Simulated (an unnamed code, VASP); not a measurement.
# One calculation of Al5InAs6, two programs

The input INCAR:

```
PREC     = Accurate       # precision mode
ENCUT    = 600            # plane-wave cutoff, eV
EDIFF    = 1E-7           # SCF threshold, eV
ISMEAR   = 0              # smearing method
SIGMA    = 0.02           # smearing width, eV
LREAL    = F              # projectors in reciprocal space
LASPH    = T              # aspherical terms in the spheres
NELM     = 60             # most SCF steps
ALGO     = Normal         # electronic algorithm
ISIF     = 3              # what is computed and relaxed
LWAVE    = F              # write WAVECAR
LCHARG   = F              # write CHGCAR
GGA      = PE             # functional
IBRION   = 2              # ionic algorithm
NSW      = 100            # ionic steps
EDIFFG   = -0.01          # ionic threshold
```

Contents of KPOINTS:

```
Automatic mesh
0
Gamma
  6 6 4
```

File POSCAR:

```
Al5InAs6
1.0
    7.0865127000      0.0000000000      0.0000000000
   -3.5432563000      6.1371000000      0.0000000000
    0.0000000000      0.0000000000      6.7247279000
Al In As
5 1 6
Direct
    0.3383250000      0.3383250000      0.0002950000
    0.0000000000      0.6616750000      0.0002950000
    0.6616750000      0.0000000000      0.0002950000
    0.6666667000      0.3333333000      0.5008870000
    0.3333333000      0.6666667000      0.5008870000
    0.0000000000      0.0000000000      0.5018170000
    0.3527930000      0.3527930000      0.3697590000
    0.0000000000      0.6472070000      0.3697590000
    0.6472070000      0.0000000000      0.3697590000
    0.6666667000      0.3333333000      0.8718450000
    0.3333333000      0.6666667000      0.8718450000
    0.0000000000      0.0000000000      0.8985550000
```

Input for the unnamed code:

```yaml
crystal:
  lattice:
    - [7.0865127, 0.0, 0.0]
    - [-3.5432563, 6.1371, 0.0]
    - [0.0, 0.0, 6.7247279]
  atoms:
    - { symbol: Al, position: [0.338325, 0.338325, 0.000295] }
    - { symbol: Al, position: [0.0, 0.661675, 0.000295] }
    - { symbol: Al, position: [0.661675, 0.0, 0.000295] }
    - { symbol: Al, position: [0.6666667, 0.3333333, 0.500887] }
    - { symbol: Al, position: [0.3333333, 0.6666667, 0.500887] }
    - { symbol: In, position: [0.0, 0.0, 0.501817] }
    - { symbol: As, position: [0.352793, 0.352793, 0.369759] }
    - { symbol: As, position: [0.0, 0.647207, 0.369759] }
    - { symbol: As, position: [0.647207, 0.0, 0.369759] }
    - { symbol: As, position: [0.6666667, 0.3333333, 0.871845] }
    - { symbol: As, position: [0.3333333, 0.6666667, 0.871845] }
    - { symbol: As, position: [0.0, 0.0, 0.898555] }
basis:
  ecutwfc: 420
kpoints:
  mp_grid: { grid: [6, 6, 4] }
hamiltonian:
  xc: pbe
scf:
  occupations: { method: gaussian, width: 0.02 }
output:
  forces: true
  stress: true
  eigenvalues: true
relax:
  adjacent_minimum: "off"
  f_tol: 0.01
  max_steps: 80
  cell: { stress_tol: 0.05 }
```

Alike in both runs: task relaxation of cell and atoms; functional PBE; k mesh 6 × 6 × 4; occupations gaussian, width 0.02 eV; no spin polarisation.

|  | VASP | unnamed code |
| --- | --- | --- |
| version | VASP 6.6.1 | unnamed code |
| potentials or method | VASP PAW PBE potentials, release 64 (Al, In_d, As) | scalar-relativistic, plane waves, PAW |
| plane-wave cutoff (eV) | 600 | 420 |
| valence electrons in the cell | 58 | 118 |

VASP gave:

* gap on the k mesh at the Fermi level, each at its own relaxed structure (eV): 1.33
* relaxed volume (Å³/atom): 24.44
* relaxed length of the cell vector where the two differ most in proportion (Å): 6.732

**Question.** What did the unnamed code give for the same quantities?

**Answer.** gap on the k mesh at the Fermi level, each at its own relaxed structure (eV): 1.35; relaxed volume (Å³/atom): 24.37; relaxed length of the cell vector where the two differ most in proportion (Å): 6.725.

VASP's potentials hold 58 valence electrons a cell and the unnamed code's 118, so a difference there can come from the potentials and not from the codes.

Time and hardware:

|  | unnamed code | VASP |
| --- | --- | --- |
| wall time | 27 s | not given |
| run on | 4 threads | 1 core |
| processor | Arm Neoverse V2 | Intel Xeon Platinum 8375C (Ice Lake) |
| launch command | `dft run input.yaml --threads 4 --pin off --max-ram 8192MiB --backend cpu --events-out ev --progress --plain --runs-dir out` | `mpirun -np 1 vasp_std > vasp.out` |

Each run was timed once on a shared host, so it is rough. The unnamed code's time covers its whole relaxation, of 2 steps. The unnamed code was a development build.
